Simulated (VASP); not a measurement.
# Al2O3 (R-3) in VASP: single point with PBEsol

Aim: the single point of Al2O3 with PBEsol.

Program: VASP 6.6.1. These are calculated values, not measurements. Logs are shortened: lines on timing, memory, paths and dates and some standing lists are left out, and cuts for length are marked.

## (1) The cell of the first run

Symmetry: R-3, No. 148, trigonal system. Conventional cell: a = 4.798 Å, b = 4.798 Å, c = 13.388 Å, α = 90.00°, β = 90.00°, γ = 120.00°. Within 2.5 Å of Al (site symmetry -3) lie 6 O at 1.91 Å. Within 2.6 Å of Al (site symmetry -3) lie 6 O at 1.92 Å and 2 Al at 2.59 Å. Within 2.4 Å of Al (site symmetry 3) lie 6 O at 1.83 to 2.00 Å. O (site symmetry 1) has 4 Al at 1.83 to 2.00 Å within 2.4 Å.

## (2) Single point, PBEsol

The input, INCAR:

```
SYSTEM = Al2O3
ALGO     = Normal         ! electronic algorithm
EDIFF    = 1E-6           ! SCF threshold, eV
ENCUT    = 520            ! plane-wave cutoff, eV
GGA      = PS             ! functional
ISIF     = 2              ! what is computed and relaxed
ISMEAR   = 0              ! smearing method
LASPH    = .True.         ! aspherical terms in the spheres
LCHARG   = .False.        ! write CHGCAR
LREAL    = .False.        ! projectors in reciprocal space
LWAVE    = .False.        ! write WAVECAR
NBANDS   = 35             ! bands
NELM     = 100            ! most SCF steps
PREC     = Accurate       ! precision mode
SIGMA    = 0.01           ! smearing width, eV
```

The input, KPOINTS:

```
k-points
0
Gamma
  4 4 4
  0 0 0
```

The input, POSCAR:

```
Al2O3
1.0
    2.3988000100      1.3849478300      4.4627087000
   -2.3988000100      1.3849478300      4.4627087000
    0.0000000000     -2.7698956700      4.4627087000
Al O
4 6
Direct
    0.0000000000      0.0000000000      0.0000000000
    0.5000000006      0.5000000006      0.4999999988
    0.6931981505      0.6931981505      0.6931981480
    0.3068018507      0.3068018507      0.3068018496
    0.3960377103      0.1079725206      0.7203614696
    0.8920274804      0.2796385302      0.6039622889
    0.2796385303      0.6039622908      0.8920274783
    0.7203614709      0.3960377104      0.1079725192
    0.1079725208      0.7203614710      0.3960377087
    0.6039622909      0.8920274806      0.2796385280
```

Potentials or basis: VASP PAW PBE potentials, release 64 (Al, O).

The run is started by

```bash
$ cat potpaw_PBE.64/Al/POTCAR potpaw_PBE.64/O/POTCAR > POTCAR
$ mpirun -np 1 vasp_std > vasp.out
```

OUTCAR:

```text
SYSTEM = Al2O3
   EDIFF = 1E-6
   ENCUT = 520
   GGA = PS
   ISIF = 2
   ISMEAR = 0
   LASPH = .True.
   LREAL = .False.
   NELM = 100
   PREC = Accurate

 ion  position               nearest neighbor table
   1  0.000  0.000  0.000-  10 1.91   9 1.91   8 1.91   7 1.91   5 1.91   6 1.91   3 2.79   4 2.79
                             4 2.79   3 2.79   3 2.79   4 2.79
   2  0.500  0.500  0.500-   9 1.92   6 1.92   7 1.92   8 1.92   5 1.92  10 1.92   4 2.59   3 2.59
                             3 3.35   3 3.35   4 3.35   4 3.35   3 3.35   4 3.35
   3  0.693  0.693  0.693-   9 1.83   5 1.83   8 1.83   6 2.00   7 2.00  10 2.00   2 2.59   1 2.79
                             1 2.79   1 2.79   4 2.86   4 2.86   4 2.86   2 3.35   2 3.35   2 3.35
   4  0.307  0.307  0.307-   6 1.83  10 1.83   7 1.83   9 2.00   8 2.00   5 2.00   2 2.59   1 2.79
                             1 2.79   1 2.79   3 2.86   3 2.86   3 2.86   2 3.35   2 3.35   2 3.35
   5  0.396  0.108  0.720-   3 1.83   1 1.91   2 1.92   4 2.00
   6  0.892  0.280  0.604-   4 1.83   1 1.91   2 1.92   3 2.00
   7  0.280  0.604  0.892-   4 1.83   1 1.91   2 1.92   3 2.00
   8  0.720  0.396  0.108-   3 1.83   1 1.91   2 1.92   4 2.00
   9  0.108  0.720  0.396-   3 1.83   1 1.91   2 1.92   4 2.00
  10  0.604  0.892  0.280-   4 1.83   1 1.91   2 1.92   3 2.00

  LATTYP: Found a trigonal (rhomboedric) cell.
 ALAT       =     5.2524366651
 COS(alpha) =     0.5828459815

  Lattice vectors:

 A1 = (   2.3988000100,   1.3849478300,   4.4627087000)
 A2 = (  -2.3988000100,   1.3849478300,   4.4627087000)
 A3 = (   0.0000000000,  -2.7698956700,   4.4627087000)

Analysis of symmetry for initial positions (statically):
=====================================================================
 Subroutine PRICEL returns:
 Original cell was already a primitive cell.

 Routine SETGRP: Setting up the symmetry group for a
 trigonal (rhombohedral) supercell.

 Subroutine GETGRP returns: Found  6 space group operations
 (whereof  6 operations were pure point group operations)
 out of a pool of 12 trial point group operations.

The static configuration has the point symmetry S_6 .

Analysis of symmetry for dynamics (positions and initial velocities):
=====================================================================
 Subroutine PRICEL returns:
 Original cell was already a primitive cell.

 Routine SETGRP: Setting up the symmetry group for a
 trigonal (rhombohedral) supercell.

 Subroutine GETGRP returns: Found  6 space group operations
 (whereof  6 operations were pure point group operations)
 out of a pool of 12 trial point group operations.

The dynamic configuration has the point symmetry S_6 .

 Subroutine INISYM returns: Found  6 space group operations
 (whereof  6 operations are pure point group operations),
 and found     1 'primitive' translations

----------------------------------------------------------------------------------------

                                     Primitive cell

  volume of cell :      88.9564

  direct lattice vectors                    reciprocal lattice vectors
     2.398800010  1.384947830  4.462708700     0.208437551  0.120341476  0.074693052
    -2.398800010  1.384947830  4.462708700    -0.208437551  0.120341476  0.074693052
     0.000000000 -2.769895670  4.462708700     0.000000000 -0.240682952  0.074693052

  length of vectors
     5.252436665  5.252436665  5.252436669     0.252006618  0.252006618  0.252006618

  position of ions in fractional coordinates (direct lattice)
     0.000000000  0.000000000  0.000000000
     0.500000001  0.500000001  0.499999999
     0.693198151  0.693198151  0.693198148
     0.306801851  0.306801851  0.306801850
     0.396037710  0.107972521  0.720361470
     0.892027480  0.279638530  0.603962289
     0.279638530  0.603962291  0.892027478
     0.720361471  0.396037710  0.107972519
     0.107972521  0.720361471  0.396037709
     0.603962291  0.892027481  0.279638528

  ion indices of the primitive-cell ions
   primitive index   ion index
                 1           1
                 2           2
                 3           3
                 4           4
                 5           5
                 6           6
                 7           7
                 8           8
                 9           9
                10          10

----------------------------------------------------------------------------------------

 KPOINTS: k-points

Automatic generation of k-mesh.
 Grid dimensions read from file:
 generate k-points for:    4    4    4

 Generating k-lattice:

  Cartesian coordinates                     Fractional coordinates (reciprocal lattice)
     0.052109388  0.030085369  0.018673263     0.250000000  0.000000000  0.000000000
    -0.052109388  0.030085369  0.018673263     0.000000000  0.250000000  0.000000000
     0.000000000 -0.060170738  0.018673263     0.000000000  0.000000000  0.250000000

  Length of vectors
     0.063001655  0.063001655  0.063001655

  Shift w.r.t. Gamma in fractional coordinates (k-lattice)
     0.000000000  0.000000000  0.000000000

 Subroutine IBZKPT returns following result:
 ===========================================

 Found     14 irreducible k-points:

 Following reciprocal coordinates:
            Coordinates               Weight
  0.000000  0.000000  0.000000      1.000000
  0.250000 -0.000000 -0.000000      6.000000
  0.500000 -0.000000 -0.000000      3.000000
  0.250000  0.250000 -0.000000      6.000000
  0.500000  0.250000 -0.000000      6.000000
  0.500000 -0.000000 -0.250000      6.000000
 -0.250000  0.250000  0.000000      6.000000
  0.500000  0.500000 -0.000000      3.000000
  0.250000  0.250000  0.250000      2.000000
  0.500000  0.250000  0.250000      6.000000
 -0.250000  0.250000  0.250000      6.000000
  0.500000  0.500000  0.250000      6.000000
 -0.250000  0.500000  0.250000      6.000000
  0.500000  0.500000  0.500000      1.000000
   k-points           NKPTS =     14   k-points in BZ     NKDIM =     14   number of bands    NBANDS=     35
   number of dos      NEDOS =    301   number of ions     NIONS =     10
   total plane-waves  NPLWV =  64000
   dimension x,y,z NGX =    40 NGY =   40 NGZ =   40
   dimension x,y,z NGXF=    80 NGYF=   80 NGZF=   80
   ions per type =               4   6
   NGX,Y,Z   is equivalent  to a cutoff of  12.66, 12.66, 12.66 a.u.
   NGXF,Y,Z  is equivalent  to a cutoff of  25.32, 25.32, 25.32 a.u.
 SYSTEM =  Al2O3
   PREC   = accura    normal or accurate (medium, high low for compatibility)
   ISTART =      0    job   : 0-new  1-cont  2-samecut
   ICHARG =      2    charge: 1-file 2-atom 10-const
   ISPIN  =      1    spin polarized calculation?
   LNONCOLLINEAR =      F non collinear calculations
   LSORBIT =      F    spin-orbit coupling
   LASPH  =      T    aspherical Exc in radial PAW
   ENCUT  =  520.0 eV  38.22 Ry    6.18 a.u.   9.77  9.77  9.77*2*pi/ulx,y,z
   NELM   =    100;   NELMIN=  2; NELMDL= -5     # of ELM steps
   EDIFF  = 0.1E-05   stopping-criterion for ELM
   LREAL  =      F    real-space projection
   EDIFFG = 0.1E-04   stopping-criterion for IOM
   NSW    =      0    number of steps for IOM
   IBRION =     -1    ionic relax: 0-MD 1-quasi-New 2-CG
   NFREE  =      0    steps in history (QN), initial steepest desc. (CG)
   ISIF   =      2    stress and relaxation
   ISYM   =      2    0-nonsym 1-usesym 2-fastsym
   POTIM  = 0.5000    time-step for ionic-motion
   TEBEG  =    0.0;   TEEND  =   0.0 temperature during run
   PSTRESS=    0.0 pullay stress
   NELECT =      48.0000    total number of electrons
   NUPDOWN=      -1.0000    fix difference up-down
   EMIN   =  10.00;   EMAX   =-10.00  energy-range for DOS
   EFERMI =   0.00;   METHOD = LEGACY
   ISMEAR =     0;   SIGMA  =   0.01  broadening in eV -4-tet -1-fermi 0-gaus
   EFERMI_NEDOS =   21; number of points for ismear=-14 and -15
   IALGO  =     38    algorithm
   IMIX   =      4    mixing-type and parameters
     AMIX     =   0.40;   BMIX     =  1.00
     AMIX_MAG =   1.60;   BMIX_MAG =  1.00
  volume/ion in A,a.u.               =       8.90        60.03
  Fermi-wavevector in a.u.,A,eV,Ry     =   1.332793  2.518614 24.168548  1.776338
  Thomas-Fermi vector in A             =   2.461701
   LORBIT       =      0    0 simple, 1 ext, 2 COOP (PROOUT), +10 PAW based schemes
   GGA     = PS    functional components
   LHFCALC =     F    Hartree Fock is set to
   AEXX    =    0.0000 exact exchange contribution
   IVDW    =     0    specifies the selected vdW correction
   LEPSILON=     F    determine dielectric tensor
   LRPA    =     F    only Hartree local field effects (RPA)
 non-spin polarized calculation
 Gauss-broadening in eV      SIGMA  =   0.01
  energy-cutoff  :      520.00
  volume of cell :       88.96
 maximum number of plane-waves:      2406
   NGX = 19   NGY = 19   NGZ = 19

 number of electron      47.9999997 magnetization

 Free energy of the ion-electron system (eV)
  ---------------------------------------------------
  ext. energy  EPLUGINS =         0.00000000
  ---------------------------------------------------
  free energy    TOTEN  =       -77.91265490 eV

  energy without entropy =      -77.91265490  energy(sigma->0) =      -77.91265490

 E-fermi :   5.3839     XC(G=0): -11.5933

 val. band max:        5.3327015540   @ k =   0.2500   0.2500   0.2500
 cond. band min:      11.3097334090   @ k =   0.0000   0.0000   0.0000
 fundamental gap:      5.9770318550
 Fermi energy:         5.3839333501

 k-point     1 :       0.0000    0.0000    0.0000
  band No.  band energies     occupation
      1     -13.8512      2.00000
      2     -11.4133      2.00000
      3     -11.0629      2.00000
      4     -11.0629      2.00000
      5     -11.0498      2.00000
      6     -11.0498      2.00000
[... 27 lines left out ...]
     34      18.4550      0.00000
     35      19.2225      0.00000
[... 463 lines left out ...]
      5     -10.9836      2.00000
      6     -10.9836      2.00000
[... 27 lines left out ...]
     34      18.0391      0.00000
     35      18.4065      0.00000

------------------------ aborting loop because EDIFF is reached ----------------------------------------

  FORCE on cell =-STRESS in cart. coord.  units (eV):
  Direction    XX          YY          ZZ          XY          YZ          ZX
  --------------------------------------------------------------------------------------
  -------------------------------------------------------------------------------------
  Total        1.6626320      1.6626320      1.5917684     -0.0000000     -0.0000000      0.0000000
  in kB       29.9453551     29.9453551     28.6690436     -0.0000004     -0.0000000      0.0000000
  external PRESSURE =      29.5199179 kB  Pullay stress =       0.0000000 kB

 VOLUME and BASIS-vectors are now :
 -----------------------------------------------------------------------------
  energy-cutoff  :      520.00
  volume of cell :       88.96
      direct lattice vectors                 reciprocal lattice vectors
     2.398800010  1.384947830  4.462708700     0.208437551  0.120341476  0.074693052
    -2.398800010  1.384947830  4.462708700    -0.208437551  0.120341476  0.074693052
     0.000000000 -2.769895670  4.462708700     0.000000000 -0.240682952  0.074693052

 POSITION                                       TOTAL-FORCE (eV/Angst)
 -----------------------------------------------------------------------------------
      0.00000      0.00000      0.00000        -0.000000      0.000000     -0.000000
      0.00000     -0.00000      6.69406        -0.000000      0.000000      0.000000
      0.00000     -0.00000      9.28062        -0.000000     -0.000000      0.021529
      0.00000     -0.00000      4.10750        -0.000000      0.000000     -0.021529
      0.69101     -1.29730      5.46401        -0.065926     -0.032923      0.138517
      1.46900     -0.05022      7.92411        -0.004451     -0.073555     -0.138517
     -0.77799     -1.24708      7.92411        -0.061475      0.040632     -0.138517
      0.77799      1.24708      5.46401         0.061475     -0.040632      0.138517
     -1.46900      0.05022      5.46401         0.004451      0.073555      0.138517
     -0.69101      1.29730      7.92411         0.065926      0.032923     -0.138517
 -----------------------------------------------------------------------------------
    total drift:                                0.000000     -0.000035      0.000001

  FREE ENERGIE OF THE ION-ELECTRON SYSTEM (eV)
  ---------------------------------------------------
  free  energy   TOTEN  =       -77.9126548988 eV

  energy  without entropy=      -77.9126548988  energy(sigma->0) =      -77.91265490
```

Wall time 48 s (1 thread of Intel Xeon Platinum 8375C at 2.90GHz (Ice Lake), shared host); peak memory 0.23 GiB.

Results:

```
Free energy            : -77.9127 eV
Pressure               : 3.0 GPa
Largest force          : 0.157 eV/Å
Band gap on the k mesh : 5.98 eV (least direct gap 5.99 eV)
```

Forces on the atoms (eV/Å):
```
Al   0.000  0.000  0.000
Al   0.000  0.000  0.000
Al   0.000  0.000  0.022
Al   0.000  0.000 -0.022
O   -0.066 -0.033  0.139
O   -0.004 -0.074 -0.139
O   -0.061  0.041 -0.139
O    0.061 -0.041  0.139
O    0.004  0.074  0.139
O    0.066  0.033 -0.139
```

Caveat: the PAW data sets were made with another functional, which shifts forces and pressure a little.
